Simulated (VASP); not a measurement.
# I (Fmmm) in VASP: a series of runs, part 2 of 2

VASP 6.6.1. The steps go on from the part before.

## (3) Relaxation of cell and atoms, revPBE

Input file INCAR:

```
SYSTEM = I
PREC = Accurate ; ENCUT = 600
EDIFF = 1E-6 ; ISMEAR = -1
SIGMA = 0.05 ; LREAL = .False.
LASPH = .True. ; NELM = 100
ALGO = Normal ; ISIF = 3
LWAVE = .False. ; LCHARG = .False.
GGA = RE ; IBRION = 2
NSW = 60 ; EDIFFG = -0.01
```

Input file KPOINTS:

```
Automatic mesh
0
Gamma
  9 9 9
  0 0 0
```

Input file POSCAR:

```
I
1.0
    0.0000000000      2.3656004428      3.9098401324
    2.1922454667      0.0000000000      3.9098401324
    2.1922454667      2.3656004428      0.0000000000
I
1
Direct
    0.0000000000      0.0000000000      0.0000000000
```

Potentials or basis: VASP PAW PBE potentials, release 64 (I).

Run with:

```sh
$ cat potpaw_PBE.64/I/POTCAR > POTCAR
$ mpirun -np 1 vasp_std > vasp.out
```

OUTCAR:

```text
SYSTEM = I
   PREC = Accurate
   ENCUT = 600
   EDIFF = 1E-6
   ISMEAR = -1
   LREAL = .False.
   LASPH = .True.
   NELM = 100
   ISIF = 3
   GGA = RE
   IBRION = 2
   NSW = 60
   EDIFFG = -0.01

 ion  position               nearest neighbor table
   1  0.000  0.000  0.000-

  LATTYP: Found a face centered orthorhombic cell.
 ALAT       =     4.3844909334
 B/A-ratio  =     1.0790764441
 C/A-ratio  =     1.7834864717

  Lattice vectors:

 A1 = (   0.0000000000,   2.3656004428,   3.9098401324)
 A2 = (   2.1922454667,   0.0000000000,   3.9098401324)
 A3 = (   2.1922454667,   2.3656004428,   0.0000000000)

Analysis of symmetry for initial positions (statically):
=====================================================================
 Subroutine PRICEL returns:
 Original cell was already a primitive cell.

 Routine SETGRP: Setting up the symmetry group for a
 face centered orthorhombic supercell.

 Subroutine GETGRP returns: Found  8 space group operations
 (whereof  8 operations were pure point group operations)
 out of a pool of  8 trial point group operations.

The static configuration has the point symmetry D_2h.

Analysis of symmetry for dynamics (positions and initial velocities):
=====================================================================
 Subroutine PRICEL returns:
 Original cell was already a primitive cell.

 Routine SETGRP: Setting up the symmetry group for a
 face centered orthorhombic supercell.

 Subroutine GETGRP returns: Found  8 space group operations
 (whereof  8 operations were pure point group operations)
 out of a pool of  8 trial point group operations.

The dynamic configuration has the point symmetry D_2h.

 Subroutine INISYM returns: Found  8 space group operations
 (whereof  8 operations are pure point group operations),
 and found     1 'primitive' translations
[... 138 lines left out ...]
  ext. energy  EPLUGINS =         0.00000000
  ---------------------------------------------------
  free energy    TOTEN  =        -1.10636803 eV

  energy without entropy =       -1.10128645  energy(sigma->0) =       -1.10382724

------------------------ aborting loop because EDIFF is reached ----------------------------------------

  FORCE on cell =-STRESS in cart. coord.  units (eV):
  Direction    XX          YY          ZZ          XY          YZ          ZX
  --------------------------------------------------------------------------------------
  -------------------------------------------------------------------------------------
  Total        0.3475421      0.2983220      0.4425850     -0.0000000      0.0000000      0.0000000
  in kB       13.7308808     11.7862666     17.4858881     -0.0000000      0.0000000      0.0000000
  external PRESSURE =      14.3343452 kB  Pullay stress =       0.0000000 kB
[... 86 lines left out ...]
  FREE ENERGIE OF THE ION-ELECTRON SYSTEM (eV)
  ---------------------------------------------------
  free  energy   TOTEN  =        -1.1204958711 eV

  energy  without entropy=       -1.1142557319  energy(sigma->0) =       -1.11737580

[... ionic steps 4 to 19 ...]

--------------------------------------- Ionic step       20  -------------------------------------------

 number of electron       7.0000001 magnetization

------------------------ aborting loop because EDIFF is reached ----------------------------------------
[... 65 lines left out ...]
--------------------------------------- Ionic step       22  -------------------------------------------

 number of electron       7.0000001 magnetization

 Free energy of the ion-electron system (eV)
  ---------------------------------------------------
  ext. energy  EPLUGINS =         0.00000000
  ---------------------------------------------------
  free energy    TOTEN  =        -1.17576063 eV

  energy without entropy =       -1.16974350  energy(sigma->0) =       -1.17275207

 E-fermi :   0.0422     XC(G=0):  -5.7785

 val. band max:       -0.1468022152   @ k =   0.4444  -0.4444   0.1111
 cond. band min:       0.1078468717   @ k =  -0.3333   0.4444   0.1111
 fundamental gap:      0.2546490869
 Fermi energy:         0.0421601738

 k-point     1 :       0.0000    0.0000    0.0000
  band No.  band energies     occupation
      1     -13.4671      2.00000
      2      -2.7990      2.00000
      3       0.7574      0.00000
      4       0.7601      0.00000
      5       4.0612      0.00000
      6       7.2641      0.00000
      7       7.7594      0.00000
[... 221 lines left out ...]
 k-point    24 :       0.4444    0.4444    0.0000
  band No.  band energies     occupation
      1     -13.4649      2.00000
      2      -2.9127      2.00000
      3       0.7554      0.00000
      4       0.7582      0.00000
      5       5.7952      0.00000
      6       7.0387      0.00000
      7       7.2519      0.00000

 [... further k-points ...]

------------------------ aborting loop because EDIFF is reached ----------------------------------------

  FORCE on cell =-STRESS in cart. coord.  units (eV):
  Direction    XX          YY          ZZ          XY          YZ          ZX
  --------------------------------------------------------------------------------------
  -------------------------------------------------------------------------------------
  Total       -0.0029054     -0.0019631     -0.0013906     -0.0000000      0.0000000      0.0000000
  in kB       -0.0706816     -0.0477589     -0.0338291     -0.0000000      0.0000000      0.0000000
  external PRESSURE =      -0.0507565 kB  Pullay stress =       0.0000000 kB
[... 16 lines left out ...]
  FREE ENERGIE OF THE ION-ELECTRON SYSTEM (eV)
  ---------------------------------------------------
  free  energy   TOTEN  =        -1.1757606332 eV

  energy  without entropy=       -1.1697435010  energy(sigma->0) =       -1.17275207

 reached required accuracy - stopping structural energy minimisation
```

Run time: 11 min. Hardware: 1 thread of Oxide Virtual Turin-like, shared host; peak memory 0.2 GiB.

What came out:

```yaml
Free_energy: -1.1758 eV
Relaxed_volume: 65.86 Å³/atom
Relaxed_cell: a = 6.585 Å, b = 6.586 Å, c = 3.268 Å, α = 75.62°, β = 75.64°, γ = 28.73°
Space_group_after_relaxing_to_0.1_Å: I4/mmm (No. 139)
Energy_gained_by_relaxing: 69.4 meV/atom
Ionic_steps: 22
Pressure_after_relaxing: 0.0 GPa
Band_gap_on_the_k_mesh: zero (an odd number of electrons rules out a gap without spin polarisation)
```

Step by step:
| step | energy change (eV) | largest force (eV/Å) | pressure (GPa) | volume (Å³) |
| --- | --- | --- | --- | --- |
| 1 | 0.0000 | 0.0000 | 1.43 | 40.55 |
| 2 | -0.0126 | 0.0000 | 0.30 | 42.72 |
| 3 | -0.0141 | 0.0000 | -0.18 | 43.90 |
| 4 | -0.0258 | 0.0000 | -0.13 | 45.12 |
| 5 | -0.0489 | 0.0000 | 0.11 | 48.70 |
| 6 | -0.0630 | 0.0000 | 0.61 | 55.55 |
| 7 | -0.0665 | 0.0000 | -0.32 | 61.29 |
| 8 | -0.0676 | 0.0000 | -0.05 | 59.32 |
| 9 | -0.0680 | 0.0000 | -0.05 | 60.01 |
| 10 | -0.0687 | 0.0000 | -0.03 | 62.06 |
| 11 | -0.0692 | 0.0000 | -0.01 | 66.16 |
| 12 | -0.0693 | 0.0000 | 0.06 | 65.73 |
| 13 | -0.0693 | 0.0000 | 0.05 | 65.86 |
| 14 | -0.0693 | 0.0000 | 0.03 | 65.95 |
| 15 | -0.0693 | 0.0000 | 0.00 | 65.96 |
| 16 | -0.0694 | 0.0000 | -0.03 | 65.99 |
| 17 | -0.0694 | 0.0000 | 0.00 | 65.79 |
| 18 | -0.0694 | 0.0000 | 0.02 | 65.78 |
| 19 | -0.0694 | 0.0000 | 0.03 | 65.79 |
| 20 | -0.0694 | 0.0000 | -0.02 | 66.03 |
| 21 | -0.0694 | 0.0000 | -0.02 | 65.91 |
| 22 | -0.0694 | 0.0000 | -0.01 | 65.86 |

Final structure:
```
I
1.0
     0.00000    2.30997    6.16665
     2.31165    0.00000    6.16665
     2.31165    2.30997    0.00000
I
1
Direct
  0.00000 0.00000 0.00000
```

Caveat: the volume moved by over 15 % at a fixed basis, so the end points are rough; the PAW data sets were made with another functional, which shifts forces and pressure a little; spin-orbit coupling is left out, which moves the levels of the heavy elements; an odd number of electrons without spin polarisation forces a metal; a magnetic or distorted state may lie lower.

## (4) Relaxation of cell and atoms, BLYP

Input file INCAR:

```
SYSTEM = I
AGGAC    = 1.0          
AGGAX    = 1.0          
ALDAC    = 0.0          
ALDAX    = 1.0          
ALGO     = Normal         ! electronic algorithm
EDIFF    = 1E-6           ! SCF threshold, eV
EDIFFG   = -0.01          ! ionic threshold
ENCUT    = 600            ! plane-wave cutoff, eV
GGA      = B5             ! functional
IBRION   = 2              ! ionic algorithm
ISIF     = 3              ! what is computed and relaxed
ISMEAR   = -1             ! smearing method
LASPH    = .True.         ! aspherical terms in the spheres
LCHARG   = .False.        ! write CHGCAR
LREAL    = .False.        ! projectors in reciprocal space
LWAVE    = .False.        ! write WAVECAR
NELM     = 60             ! most SCF steps
NSW      = 60             ! ionic steps
PREC     = Accurate       ! precision mode
SIGMA    = 0.05           ! smearing width, eV
```

Input file KPOINTS:

```
k-points
0
Gamma
  9 9 9
  0 0 0
```

POSCAR is that of step 3.

Run with:

```sh
$ cat potpaw_PBE.64/I/POTCAR > POTCAR
$ mpirun -np 1 vasp_std > vasp.out
```

It took 31 min on 1 thread of Oxide Virtual Turin-like, shared host; peak memory 0.2 GiB.

The run converged. Its results:

```
Free energy                           : -1.0832 eV
Relaxed volume                        : 75.27 Å³/atom
Relaxed cell                          : a = 7.158 Å, b = 7.160 Å, c = 3.337 Å, α = 76.48°, β = 76.57°, γ = 26.96°
Space group after relaxing (to 0.1 Å) : I4/mmm (No. 139)
Energy gained by relaxing             : 103.0 meV/atom
Ionic steps                           : 39
Pressure after relaxing               : 0.0 GPa
Band gap on the k mesh                : zero (an odd number of electrons rules out a gap without spin polarisation)
```

Step by step:
| step | energy change (eV) | largest force (eV/Å) | pressure (GPa) | volume (Å³) |
| --- | --- | --- | --- | --- |
| 1 | 0.0000 | 0.0000 | 3.11 | 40.55 |
| 2 | -0.0406 | 0.0000 | 0.08 | 45.34 |
| 3 | -0.0408 | 0.0000 | 0.20 | 45.05 |
| 4 | -0.0508 | 0.0000 | 0.16 | 46.02 |
| 5 | -0.0715 | 0.0000 | 0.16 | 48.89 |
| 6 | -0.0890 | 0.0000 | 0.32 | 54.46 |
| 7 | -0.0913 | 0.0000 | 0.41 | 57.01 |
| 8 | -0.0898 | 0.0000 | 0.57 | 61.90 |
| 9 | -0.0898 | 0.0000 | -0.47 | 69.52 |
| 10 | -0.0943 | 0.0000 | -0.01 | 65.57 |
| 11 | -0.0967 | 0.0000 | -0.01 | 66.35 |
| 12 | -0.1011 | 0.0000 | -0.03 | 68.63 |
| 13 | -0.0978 | 0.0000 | -0.17 | 72.85 |
| 14 | -0.1019 | 0.0000 | -0.07 | 69.86 |
| 15 | -0.1010 | 0.0000 | 0.27 | 68.97 |
| 16 | -0.1020 | 0.0000 | 0.02 | 69.62 |
| 17 | -0.1021 | 0.0000 | 0.02 | 69.80 |
| 18 | -0.1023 | 0.0000 | 0.02 | 70.34 |
| 19 | -0.1025 | 0.0000 | 0.03 | 71.43 |
| 20 | -0.1025 | 0.0000 | 0.04 | 73.58 |
| 21 | -0.1026 | 0.0000 | 0.04 | 72.40 |
| 22 | -0.1026 | 0.0000 | 0.03 | 72.61 |
| 23 | -0.1026 | 0.0000 | -0.02 | 73.22 |
| 24 | -0.1027 | 0.0000 | -0.02 | 73.43 |
| 25 | -0.1028 | 0.0000 | -0.01 | 74.09 |
| 26 | -0.1029 | 0.0000 | -0.01 | 74.35 |
| 27 | -0.1029 | 0.0000 | 0.00 | 74.86 |
| 28 | -0.1029 | 0.0000 | 0.00 | 74.94 |
| 29 | -0.1030 | 0.0000 | 0.00 | 75.10 |
| 30 | -0.1030 | 0.0000 | 0.00 | 75.40 |
| 31 | -0.1030 | 0.0000 | 0.00 | 75.45 |
| 32 | -0.1030 | 0.0000 | 0.00 | 75.54 |
| 33 | -0.1030 | 0.0000 | 0.01 | 75.41 |
| 34 | -0.1030 | 0.0000 | 0.03 | 75.05 |
| 35 | -0.1027 | 0.0000 | 0.16 | 74.33 |
| 36 | -0.1029 | 0.0000 | 0.06 | 75.01 |
| 37 | -0.1029 | 0.0000 | 0.05 | 75.04 |
| 38 | -0.1030 | 0.0000 | 0.04 | 75.10 |
| 39 | -0.1030 | 0.0000 | 0.00 | 75.27 |

Final structure:
```cif
data_structure
_symmetry_space_group_name_H-M 'P 1'
_symmetry_Int_Tables_number 1
_cell_length_a 7.1575
_cell_length_b 7.1602
_cell_length_c 3.3371
_cell_angle_alpha 76.477
_cell_angle_beta 76.567
_cell_angle_gamma 26.956
_cell_volume 75.27
loop_
_atom_site_label
_atom_site_type_symbol
_atom_site_fract_x
_atom_site_fract_y
_atom_site_fract_z
_atom_site_occupancy
I1 I 0.00000 0.00000 0.00000 1
```

Levels at points of the mesh, in eV from the Fermi level:
```
           k point  band 1  band 2  band 3  band 4  band 5  band 6  band 7
(0.00, 0.00, 0.00)  -13.15   -2.55    0.63    0.64    4.16    7.48    7.72
```

Caveat: the volume moved by over 15 % at a fixed basis, so the end points are rough; the PAW data sets were made with another functional, which shifts forces and pressure a little; spin-orbit coupling is left out, which moves the levels of the heavy elements; an odd number of electrons without spin polarisation forces a metal; a magnetic or distorted state may lie lower.

## (5) Overview

| task | level | cell | cutoff (eV) | smearing | gap on the mesh (eV) | pressure (GPa) | relaxed volume (Å³/atom) |
| --- | --- | --- | --- | --- | --- | --- | --- |
| single point | PBE | as given | 520 | gaussian 0.012 eV | none | 0.4 | - |
| relaxation of cell and atoms | revPBE | relaxed | 600 | fermi-dirac 0.05 eV | none | 0.0 | 65.86 |
| relaxation of cell and atoms | BLYP | relaxed | 600 | fermi-dirac 0.05 eV | none | 0.0 | 75.27 |

Alike in all rows: potentials or basis VASP PAW PBE potentials, release 64 (I); no spin polarisation; k mesh 9 × 9 × 9.

Caveats: spin-orbit coupling is left out, which moves the levels of the heavy elements; an odd number of electrons without spin polarisation forces a metal; a magnetic or distorted state may lie lower; the volume moved by over 15 % at a fixed basis, so the end points are rough (at least some runs); the PAW data sets were made with another functional, which shifts forces and pressure a little (at least some runs).

Total energies depend on the potentials used, so only differences within one code and one set of settings carry meaning.

The gap in the log of VASP goes by the Fermi energy; the results here count the filled bands.